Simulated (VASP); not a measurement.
Li2Rh:

```
Li Rh
1.0
     0.00000    3.83609    3.96977
     2.22312    0.00000    3.96977
     2.22312    3.83609    0.00000
Li Rh
4 2
Cartesian
  1.1116 0.6368 1.9849
  1.1116 3.1993 1.9849
  2.2231 1.2813 3.9698
  2.2231 6.3909 3.9698
  3.3347 5.7541 5.9546
  2.2231 3.8361 3.9698
```

| Quantity | Value |
| --- | --- |
| Program | VASP 6.6.1 |
| Task | relaxation of cell and atoms |
| Functional | PBE |
| Potentials or basis | VASP PAW PBE potentials, release 64 (Li_sv, Rh_pv) |
| Cutoff | 600 eV |
| k mesh | 6 × 6 × 6 |
| Occupations | gaussian, width 0.1 eV |
| Spin | no spin polarisation |

At the start: pressure 12.5 GPa; volume 11.28 Å³/atom.

Problem. Where does the relaxation end?

Solution. Over 6 steps the energy falls by 87.6 meV/atom and the volume is 13.08 Å³/atom (+15.9 %); space group Fddd (No. 70, to 0.1 Å) before and after.

The path:
| step | energy change (eV) | largest force (eV/Å) | pressure (GPa) | volume (Å³) |
| --- | --- | --- | --- | --- |
| 1 | 0.0000 | 0.0753 | 12.49 | 67.71 |
| 2 | -0.4691 | 0.0325 | 1.51 | 76.66 |
| 3 | -0.4911 | 0.0688 | -1.45 | 80.44 |
| 4 | -0.4930 | 0.0617 | -0.90 | 79.65 |
| 5 | -0.5148 | 0.0370 | -0.51 | 79.10 |
| 6 | -0.5255 | 0.0053 | -0.05 | 78.50 |

Final structure:
```xyz
6
Lattice="0.0000 3.8104 4.3797 2.3520 0.0000 4.3797 2.3520 3.8104 0.0000" Properties=species:S:1:pos:R:3 pbc="T T T"
Li    1.1760    0.6311    2.1898
Li    1.1760    3.1792    2.1898
Li    2.3520    1.2741    4.3797
Li    2.3520    6.3466    4.3797
Rh    3.5280    5.7155    6.5695
Rh    2.3520    3.8104    4.3797
```

Caveat: the cutoff is under 1.25 times the usual one of these potentials, so pressure, stress and relaxed cells hold a basis-set (Pulay) error; the volume moved by over 15 % at a fixed basis, so the end points are rough.

Timing: the PBE cell relaxation behind this (6 atoms in its input) took 11 min of wall time on one MPI rank of AMD EPYC 9R45 (Zen 5). Command: `mpirun -np 1 vasp_std > vasp.out`. The host was shared with other jobs.
